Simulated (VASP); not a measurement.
# BiN in VASP: a series of runs

Runs on BiN. Level: PBE. Tasks: single point.

Everything below comes from runs of VASP 6.6.1. Logs are shortened: lines on timing, memory, paths and dates and some standing lists are left out, and cuts for length are marked.

## Step 1: The cell of the first run

Symmetry: Pm, No. 6, monoclinic system. The conventional cell has a = 3.474 Å, b = 3.265 Å, c = 3.489 Å, α = 90.00°, β = 119.57°, γ = 90.00°. Bi (site symmetry m) has 6 N at 2.59 to 2.60 Å and 2 Bi at 3.27 Å within 3.4 Å. N (site symmetry m) has 6 Bi at 2.59 to 2.60 Å and 2 N at 3.27 Å within 3.4 Å.

## Step 2: Single point, PBE

File INCAR:

```
  PREC = Accurate
  ENCUT = 520
  EDIFF = 1E-6
  ISMEAR = 0
  SIGMA = 0.05
  LREAL = F
  LASPH = T
  NELM = 100
  ALGO = Normal
  ISIF = 2
  LWAVE = F
  LCHARG = T
  GGA = PE
  LELF = T
  LVHAR = T
  NBANDS = 17
```

File KPOINTS:

```
regular mesh
0
Gamma
  12 12 10
```

File POSCAR:

```
BiN
1.0
    3.4893699739     -0.0174468498      0.0000000000
   -1.7597944022      3.0306064655      0.0000000000
    0.0000000000      0.0000000000      3.2651770091
Bi N
1 1
Direct
    0.0000000000      0.0000000000      0.0000000000
    0.6666666667      0.3333333333      0.5000000000
```

Potentials or basis: VASP PAW PBE potentials, release 64 (Bi_d, N).

On the command line:

```
$ cat potpaw_PBE.64/Bi_d/POTCAR potpaw_PBE.64/N/POTCAR > POTCAR
$ mpirun -np 1 vasp_std > vasp.out
```

OUTCAR:

```text
PREC = Accurate
   ENCUT = 520
   EDIFF = 1E-6
   ISMEAR = 0
   LREAL = F
   LASPH = T
   NELM = 100
   ISIF = 2
   GGA = PE

 ion  position               nearest neighbor table
   1  0.000  0.000  0.000-   2 2.59   2 2.59   2 2.59   2 2.59   2 2.60   2 2.60
   2  0.667  0.333  0.500-   1 2.59   1 2.59   1 2.59   1 2.59   1 2.60   1 2.60

  LATTYP: Found a simple monoclinic cell.
 ALAT       =     3.4742715104
 B/A-ratio  =     0.9398163037
 C/A-ratio  =     1.0043583469
 COS(beta)  =    -0.4934813925

  Lattice vectors:

 A1 = (   1.7295755717,   3.0131596157,   0.0000000000)
 A2 = (   0.0000000000,   0.0000000000,  -3.2651770091)
 A3 = (  -3.4893699739,   0.0174468498,   0.0000000000)

Analysis of symmetry for initial positions (statically):
=====================================================================
 Subroutine PRICEL returns:
 Original cell was already a primitive cell.

 Routine SETGRP: Setting up the symmetry group for a
 simple monoclinic supercell.

 Subroutine GETGRP returns: Found  2 space group operations
 (whereof  2 operations were pure point group operations)
 out of a pool of  4 trial point group operations.

The static configuration has the point symmetry C_1h.

Analysis of symmetry for dynamics (positions and initial velocities):
=====================================================================
 Subroutine PRICEL returns:
 Original cell was already a primitive cell.

 Routine SETGRP: Setting up the symmetry group for a
 simple monoclinic supercell.

 Subroutine GETGRP returns: Found  2 space group operations
 (whereof  2 operations were pure point group operations)
 out of a pool of  4 trial point group operations.

The dynamic configuration has the point symmetry C_1h.

 Subroutine INISYM returns: Found  2 space group operations
 (whereof  2 operations are pure point group operations),
 and found     1 'primitive' translations

----------------------------------------------------------------------------------------

                                     Primitive cell

  volume of cell :      34.4287

  direct lattice vectors                    reciprocal lattice vectors
     3.489369974 -0.017446850  0.000000000     0.287419171  0.166896842  0.000000000
    -1.759794402  3.030606466  0.000000000     0.001654639  0.330927765  0.000000000
     0.000000000  0.000000000  3.265177009     0.000000000  0.000000000  0.306262110

  length of vectors
     3.489413591  3.504490246  3.265177009     0.332361754  0.330931902  0.306262110

  position of ions in fractional coordinates (direct lattice)
     0.000000000  0.000000000  0.000000000
     0.666666667  0.333333333  0.500000000

  ion indices of the primitive-cell ions
   primitive index   ion index
                 1           1
                 2           2

----------------------------------------------------------------------------------------

 KPOINTS: regular mesh

Automatic generation of k-mesh.
 Grid dimensions read from file:
 generate k-points for:   12   12   10

 Generating k-lattice:

  Cartesian coordinates                     Fractional coordinates (reciprocal lattice)
     0.023951598  0.013908070  0.000000000     0.083333333 -0.000000000  0.000000000
     0.000137887  0.027577314  0.000000000    -0.000000000  0.083333333  0.000000000
     0.000000000  0.000000000  0.030626211     0.000000000  0.000000000  0.100000000

  Length of vectors
     0.027696813  0.027577658  0.030626211

  Shift w.r.t. Gamma in fractional coordinates (k-lattice)
     0.000000000  0.000000000  0.000000000

 Subroutine IBZKPT returns following result:
 ===========================================

 Found    444 irreducible k-points:

 Following reciprocal coordinates:
            Coordinates               Weight
  0.000000  0.000000  0.000000      1.000000
  0.083333  0.000000  0.000000      2.000000
  0.166667  0.000000  0.000000      2.000000
  0.250000  0.000000  0.000000      2.000000
  0.333333  0.000000  0.000000      2.000000
  0.416667  0.000000  0.000000      2.000000
[... 16 lines left out ...]
  0.250000  0.166667  0.000000      2.000000
  0.333333  0.166667  0.000000      2.000000
 [... further k-points ...]
   k-points           NKPTS =    444   k-points in BZ     NKDIM =    444   number of bands    NBANDS=     17
   number of dos      NEDOS =    301   number of ions     NIONS =      2
   total plane-waves  NPLWV =  18816
   dimension x,y,z NGX =    28 NGY =   28 NGZ =   24
   dimension x,y,z NGXF=    56 NGYF=   56 NGZF=   48
   ions per type =               1   1
   NGX,Y,Z   is equivalent  to a cutoff of  13.34, 13.28, 12.22 a.u.
   NGXF,Y,Z  is equivalent  to a cutoff of  26.68, 26.57, 24.44 a.u.
 SYSTEM =  unknown system
   PREC   = accura    normal or accurate (medium, high low for compatibility)
   ISTART =      0    job   : 0-new  1-cont  2-samecut
   ICHARG =      2    charge: 1-file 2-atom 10-const
   ISPIN  =      1    spin polarized calculation?
   LNONCOLLINEAR =      F non collinear calculations
   LSORBIT =      F    spin-orbit coupling
   LASPH  =      T    aspherical Exc in radial PAW
   ENCUT  =  520.0 eV  38.22 Ry    6.18 a.u.   6.49  6.52  6.07*2*pi/ulx,y,z
   NELM   =    100;   NELMIN=  2; NELMDL= -5     # of ELM steps
   EDIFF  = 0.1E-05   stopping-criterion for ELM
   LREAL  =      F    real-space projection
   EDIFFG = 0.1E-04   stopping-criterion for IOM
   NSW    =      0    number of steps for IOM
   IBRION =     -1    ionic relax: 0-MD 1-quasi-New 2-CG
   NFREE  =      0    steps in history (QN), initial steepest desc. (CG)
   ISIF   =      2    stress and relaxation
   ISYM   =      2    0-nonsym 1-usesym 2-fastsym
   POTIM  = 0.5000    time-step for ionic-motion
   TEBEG  =    0.0;   TEEND  =   0.0 temperature during run
   PSTRESS=    0.0 pullay stress
   NELECT =      20.0000    total number of electrons
   NUPDOWN=      -1.0000    fix difference up-down
   EMIN   =  10.00;   EMAX   =-10.00  energy-range for DOS
   EFERMI =   0.00;   METHOD = LEGACY
   ISMEAR =     0;   SIGMA  =   0.05  broadening in eV -4-tet -1-fermi 0-gaus
   EFERMI_NEDOS =   21; number of points for ismear=-14 and -15
   IALGO  =     38    algorithm
   IMIX   =      4    mixing-type and parameters
     AMIX     =   0.40;   BMIX     =  1.00
     AMIX_MAG =   1.60;   BMIX_MAG =  1.00
  volume/ion in A,a.u.               =      17.21       116.17
  Fermi-wavevector in a.u.,A,eV,Ry     =   1.365981  2.581330 25.387165  1.865904
  Thomas-Fermi vector in A             =   2.492162
   LORBIT       =      0    0 simple, 1 ext, 2 COOP (PROOUT), +10 PAW based schemes
   GGA     = PE    functional components
   LHFCALC =     F    Hartree Fock is set to
   AEXX    =    0.0000 exact exchange contribution
   IVDW    =     0    specifies the selected vdW correction
   LEPSILON=     F    determine dielectric tensor
   LRPA    =     F    only Hartree local field effects (RPA)
 non-spin polarized calculation
 Gauss-broadening in eV      SIGMA  =   0.05
  energy-cutoff  :      520.00
  volume of cell :       34.43
 maximum number of plane-waves:       948
 NGX is ok and might be reduce to    28
   NGX = 13   NGY = 13   NGZ = 13

 number of electron      20.0000000 magnetization

 Free energy of the ion-electron system (eV)
  ---------------------------------------------------
  ext. energy  EPLUGINS =         0.00000000
  ---------------------------------------------------
  free energy    TOTEN  =       -10.25774527 eV

  energy without entropy =      -10.25723324  energy(sigma->0) =      -10.25748925

 E-fermi :   8.3635     XC(G=0): -11.1555

 val. band max:        8.3407225918   @ k =  -0.1667   0.3333   0.2000
 cond. band min:       8.4406155379   @ k =   0.2500   0.5000   0.4000
 fundamental gap:      0.0998929461
 Fermi energy:         8.3635488589

 k-point     1 :       0.0000    0.0000    0.0000
  band No.  band energies     occupation
      1     -14.8351      2.00000
      2     -14.7011      2.00000
      3     -14.6917      2.00000
      4     -14.5151      2.00000
      5     -14.5130      2.00000
      6      -7.7246      2.00000
[... 9 lines left out ...]
     16      22.1282      0.00000
     17      22.3035      0.00000

 k-point     2 :       0.0833    0.0000    0.0000
  band No.  band energies     occupation
      1     -14.8300      2.00000
      2     -14.6955      2.00000
      3     -14.6893      2.00000
      4     -14.5179      2.00000
      5     -14.5159      2.00000
      6      -7.6276      2.00000
[... 9 lines left out ...]
     16      21.9704      0.00000
     17      22.0976      0.00000

 k-point     3 :       0.1667    0.0000    0.0000
  band No.  band energies     occupation
      1     -14.8174      2.00000
      2     -14.6998      2.00000
      3     -14.6618      2.00000
      4     -14.5306      2.00000
      5     -14.5189      2.00000
      6      -7.3408      2.00000
[... 9 lines left out ...]
     16      21.9963      0.00000
     17      22.0671      0.00000

 k-point     4 :       0.2500    0.0000    0.0000
  band No.  band energies     occupation
      1     -14.8045      2.00000
      2     -14.7029      2.00000
      3     -14.6228      2.00000
      4     -14.5478      2.00000
      5     -14.5228      2.00000
      6      -6.8802      2.00000
[... 9 lines left out ...]
     16      22.2744      0.00000
     17      23.2314      0.00000
[... 343 lines left out ...]
      1     -14.7924      2.00000
      2     -14.7045      2.00000
      3     -14.6097      2.00000
      4     -14.5540      2.00000
      5     -14.5270      2.00000
      6      -6.6151      2.00000
[... 9 lines left out ...]
     16      21.8576      0.00000
     17      23.2299      0.00000

 k-point    23 :       0.2500    0.1667    0.0000
  band No.  band energies     occupation
      1     -14.7799      2.00000
      2     -14.6987      2.00000
      3     -14.5865      2.00000
      4     -14.5658      2.00000
      5     -14.5335      2.00000
      6      -6.0452      2.00000
[... 9 lines left out ...]
     16      22.2681      0.00000
     17      22.5099      0.00000

 k-point    24 :       0.3333    0.1667    0.0000
  band No.  band energies     occupation
      1     -14.7747      2.00000
      2     -14.6875      2.00000
      3     -14.5740      2.00000
      4     -14.5729      2.00000
      5     -14.5385      2.00000
      6      -5.4691      2.00000
[... 9 lines left out ...]
     16      21.6277      0.00000
     17      23.1577      0.00000

 [... further k-points ...]
[... 5 lines left out ...]
  --------------------------------------------------------------------------------------
  -------------------------------------------------------------------------------------
  Total       -0.0009385     -0.0007108     -0.0098727      0.0474015      0.0000000      0.0000000
  in kB       -0.0436743     -0.0330800     -0.4594385      2.2058791      0.0000000      0.0000000
  external PRESSURE =      -0.1787309 kB  Pullay stress =       0.0000000 kB

 VOLUME and BASIS-vectors are now :
 -----------------------------------------------------------------------------
  energy-cutoff  :      520.00
  volume of cell :       34.43
      direct lattice vectors                 reciprocal lattice vectors
     3.489369974 -0.017446850  0.000000000     0.287419171  0.166896842  0.000000000
    -1.759794402  3.030606466  0.000000000     0.001654639  0.330927765  0.000000000
     0.000000000  0.000000000  3.265177009     0.000000000  0.000000000  0.306262110

 POSITION                                       TOTAL-FORCE (eV/Angst)
 -----------------------------------------------------------------------------------
      0.00000      0.00000      0.00000         0.023854     -0.000072      0.000000
      1.73965      0.99857      1.63259        -0.023854      0.000072      0.000000
 -----------------------------------------------------------------------------------
    total drift:                               -0.000021      0.000003     -0.000000

  FREE ENERGIE OF THE ION-ELECTRON SYSTEM (eV)
  ---------------------------------------------------
  free  energy   TOTEN  =       -10.2577452671 eV

  energy  without entropy=      -10.2572332406  energy(sigma->0) =      -10.25748925
```

It took 86 s on 1 thread of Intel Xeon 6975P-C (Granite Rapids), shared host; peak memory 0.35 GiB.

What came out:

```yaml
Free_energy: -10.2577 eV
Pressure: 0.0 GPa
Largest_force: 0.024 eV/Å
Band_gap_on_the_k_mesh: zero (band 10 reaches 9.20 eV, above the bottom of band 11 at 6.68 eV)
```

Forces on the atoms (eV/Å):
```
Bi   0.024  0.000  0.000
N   -0.024  0.000  0.000
```

Stress tensor (GPa, compression positive):
```
 0.00  0.22  0.00
 0.22  0.00  0.00
 0.00  0.00 -0.05
```

Levels at points of the mesh, in eV from the Fermi level:
| k point | band 8 | band 9 | band 10 | band 11 | band 12 | band 13 |
| --- | --- | --- | --- | --- | --- | --- |
| (0.00, 0.00, 0.00) | -2.45 | -1.56 | -1.53 | 4.52 | 4.65 | 7.34 |
| (0.50, 0.00, 0.00) | -3.12 | -2.61 | -1.05 | 1.77 | 5.48 | 5.77 |
| (0.00, 0.50, 0.00) | -3.07 | -2.58 | -1.06 | 1.76 | 5.46 | 5.82 |
| (0.50, 0.50, 0.00) | -3.02 | -2.54 | -1.08 | 1.75 | 5.45 | 5.87 |
| (0.00, 0.00, 0.50) | -0.88 | -0.85 | -0.04 | 0.68 | 5.38 | 5.50 |
| (0.50, 0.00, 0.50) | -5.34 | -5.17 | -1.21 | 2.54 | 2.56 | 3.07 |
| (0.00, 0.50, 0.50) | -5.34 | -5.18 | -1.18 | 2.60 | 2.65 | 3.11 |
| (0.50, 0.50, 0.50) | -5.34 | -5.18 | -1.16 | 2.66 | 2.75 | 3.15 |

Caveat: spin-orbit coupling is left out, which moves the levels of the heavy elements.

## Step 3: Single point, PBE

INCAR: that of step 2 with these lines changed.

```diff
@@ -7,3 +7,3 @@
   LASPH = T
-  NELM = 100
+  NELM = 80
   ALGO = Normal
```

File KPOINTS:

```
regular mesh
0
Gamma
  18 18 15
```

File POSCAR:

```
BiN
1.0
    3.4893699739      0.0000000000      0.0000000000
   -1.7446849870      3.0218830406      0.0000000000
    0.0000000000      0.0000000000      3.2651770091
Bi N
1 1
Direct
    0.0000000000      0.0000000000      0.0000000000
    0.6666666667      0.3333333333      0.5000000000
```

Potentials or basis: VASP PAW PBE potentials, release 64 (Bi_d, N).

On the command line:

```
$ cat potpaw_PBE.64/Bi_d/POTCAR potpaw_PBE.64/N/POTCAR > POTCAR
$ mpirun -np 1 vasp_std > vasp.out
```

OUTCAR:

```text
PREC = Accurate
   ENCUT = 520
   EDIFF = 1E-6
   ISMEAR = 0
   LREAL = F
   LASPH = T
   NELM = 80
   ISIF = 2
   GGA = PE

 ion  position               nearest neighbor table
   1  0.000  0.000  0.000-   2 2.59   2 2.59   2 2.59   2 2.59   2 2.59   2 2.59
   2  0.667  0.333  0.500-   1 2.59   1 2.59   1 2.59   1 2.59   1 2.59   1 2.59

  LATTYP: Found a hexagonal cell.
 ALAT       =     3.4893699739
 C/A-ratio  =     0.9357497295

  Lattice vectors:

[... 191 lines left out ...]
      4     -14.5132      2.00000
      5     -14.5132      2.00000
      6      -7.7242      2.00000
[... 457 lines left out ...]
      4     -14.5602      2.00000
      5     -14.5326      2.00000
      6      -5.4575      2.00000
[... 9 lines left out ...]
     16      21.9335      0.00000
     17      23.5127      0.00000

 [... further k-points ...]
[... 5 lines left out ...]
  --------------------------------------------------------------------------------------
  -------------------------------------------------------------------------------------
  Total       -0.0107037     -0.0107037      0.0690735      0.0000000     -0.0000000     -0.0000000
  in kB       -0.4980979     -0.4980979      3.2143307      0.0000000     -0.0000000     -0.0000000
  external PRESSURE =       0.7393783 kB  Pullay stress =       0.0000000 kB

 VOLUME and BASIS-vectors are now :
 -----------------------------------------------------------------------------
  energy-cutoff  :      520.00
  volume of cell :       34.43
      direct lattice vectors                 reciprocal lattice vectors
     3.489369974  0.000000000  0.000000000     0.286584686  0.165459746  0.000000000
    -1.744684987  3.021883041  0.000000000     0.000000000  0.330919492  0.000000000
     0.000000000  0.000000000  3.265177009     0.000000000  0.000000000  0.306262110

 POSITION                                       TOTAL-FORCE (eV/Angst)
 -----------------------------------------------------------------------------------
      0.00000      0.00000      0.00000         0.000000     -0.000000      0.000000
      1.74468      1.00729      1.63259        -0.000000      0.000000      0.000000
 -----------------------------------------------------------------------------------
    total drift:                               -0.000000      0.000000      0.000000

  FREE ENERGIE OF THE ION-ELECTRON SYSTEM (eV)
  ---------------------------------------------------
  free  energy   TOTEN  =       -10.2543439171 eV

  energy  without entropy=      -10.2534165878  energy(sigma->0) =      -10.25388025
```

Run time: 59 s. Hardware: 1 thread of Intel Xeon 6975P-C (Granite Rapids), shared host; peak memory 0.27 GiB.

What came out:

```yaml
Free_energy: -10.2543 eV
Pressure: 0.1 GPa
Band_gap_on_the_k_mesh: zero (band 10 reaches 9.21 eV, above the bottom of band 11 at 6.90 eV)
```

Levels at points of the mesh, in eV from the Fermi level:
```tsv
k point	band 8	band 9	band 10	band 11	band 12	band 13
(0.00, 0.00, 0.00)	-2.45	-1.54	-1.54	4.59	4.59	7.34
(0.50, 0.00, 0.00)	-3.07	-2.57	-1.06	1.76	5.47	5.82
```

Caveat: spin-orbit coupling is left out, which moves the levels of the heavy elements.
